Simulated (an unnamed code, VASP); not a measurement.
# LiF: VASP beside the unnamed code

Contents of INCAR:

```
PREC     = Accurate       # precision mode
ENCUT    = 520            # plane-wave cutoff, eV
EDIFF    = 1E-6           # SCF threshold, eV
ISMEAR   = 0              # smearing method
SIGMA    = 0.02           # smearing width, eV
LREAL    = False          # projectors in reciprocal space
LASPH    = True           # aspherical terms in the spheres
NELM     = 80             # most SCF steps
ALGO     = Normal         # electronic algorithm
ISIF     = 2              # what is computed and relaxed
LWAVE    = False          # write WAVECAR
LCHARG   = False          # write CHGCAR
GGA      = PS             # functional
NBANDS   = 30             # bands
```

Contents of KPOINTS:

```
Automatic mesh
0
Gamma
  6 6 6
```

Contents of POSCAR:

```
LiF
1.0
   -3.0911589450      3.0911589450      2.4338342809
    3.0911589450     -3.0911589450      2.4338342809
    3.0911589450      3.0911589450     -2.4338342809
Li F
4 4
Direct
    0.4521344759      0.6596567534      0.5000000000
    0.1596567534      0.9521344759      0.5000000000
    0.9521344759      0.4521344759      0.7924777225
    0.6596567534      0.1596567534      0.2075222775
    0.3470863426      0.8470863426      0.8059639144
    0.0411224281      0.5411224281      0.1940360856
    0.8470863426      0.0411224281      0.5000000000
    0.5411224281      0.3470863426      0.5000000000
```

Input for the unnamed code:

```yaml
crystal:
  lattice:
    - [-3.091158945, 3.091158945, 2.4338342809]
    - [3.091158945, -3.091158945, 2.4338342809]
    - [3.091158945, 3.091158945, -2.4338342809]
  atoms:
    - { symbol: Li, position: [0.4521344759, 0.6596567534, 0.5] }
    - { symbol: Li, position: [0.1596567534, 0.9521344759, 0.5] }
    - { symbol: Li, position: [0.9521344759, 0.4521344759, 0.7924777225] }
    - { symbol: Li, position: [0.6596567534, 0.1596567534, 0.2075222775] }
    - { symbol: F, position: [0.3470863426, 0.8470863426, 0.8059639144] }
    - { symbol: F, position: [0.0411224281, 0.5411224281, 0.1940360856] }
    - { symbol: F, position: [0.8470863426, 0.0411224281, 0.5] }
    - { symbol: F, position: [0.5411224281, 0.3470863426, 0.5] }
basis:
  ecutwfc: 420
kpoints:
  mp_grid: { grid: [6, 6, 6] }
  band_path:
    path:
      - [[0.0, 0.0, 0.0], [-0.5, 0.5, 0.0], [-0.5, 0.5, 0.5], [0.0, 0.0, 0.0], [-0.40498132, -0.40498132, 0.40498132]]
      - [[-0.59501868, 0.40498132, 0.59501868], [-0.5, 0.5, 0.5]]
      - [[-0.5, 0.5, 0.0], [-0.75, 0.25, 0.25], [-0.5, 0.0, 0.5], [0.0, 0.0, 0.0]]
    npoints: 14
hamiltonian:
  xc: pbesol
scf:
  occupations: { method: gaussian, width: 0.02 }
  n_extra_bands: 20
output:
  forces: true
  stress: true
  eigenvalues: true
  populations: true
  dos: { projected: true, de: 0.02, nscf_kmesh: { grid: [9, 9, 9] } }
  bader: true
  write_density: true
  write_potential: true
  elf: true
  volumetric_format: npy
```

Alike in both runs: task single point; functional PBEsol; k mesh 6 × 6 × 6; occupations gaussian, width 0.02 eV; no spin polarisation.

|  | VASP | unnamed code |
| --- | --- | --- |
| version | VASP 6.6.1 | unnamed code |
| potentials or method | VASP PAW PBE potentials, release 64 (Li_sv, F) | scalar-relativistic, plane waves, PAW |
| plane-wave cutoff (eV) | 520 | 420 |
| valence electrons in the cell | 40 | 40 |

The unnamed code gave:

- gap on the k mesh at the Fermi level (eV): 7.02
- least direct gap on the mesh (eV): 7.02
- rms of the force components (eV/Å): 0.022

Q: Which values does VASP return?

A: gap on the k mesh at the Fermi level (eV): 7.01; least direct gap on the mesh (eV): 7.01; rms of the force components (eV/Å): 0.024.

VASP's potentials were made for PBE, not for PBEsol. Atom by atom the forces differ by 0.003 eV/Å (rms over components).

Noted on VASP's run: the cutoff is under 1.25 times that of the potentials, so the pressure is a little rough.

Time and hardware:

|  | VASP | unnamed code |
| --- | --- | --- |
| wall time | not given | 116 s |
| run on | 1 core | 1 thread |
| processor | Intel Xeon 6975P-C (Granite Rapids) | Arm Neoverse V1 |
| launch command | `mpirun -np 1 vasp_std > vasp.out` | `dft run input.yaml --threads 1 --pin off --max-ram 2560MiB --backend cpu --events-out ev --progress --plain --runs-dir out` |

Each time is that of a single run on a host shared with other jobs, which can slow it. A time includes anything else that the run computed. The unnamed code was a development build. These times show the scale of the cost.
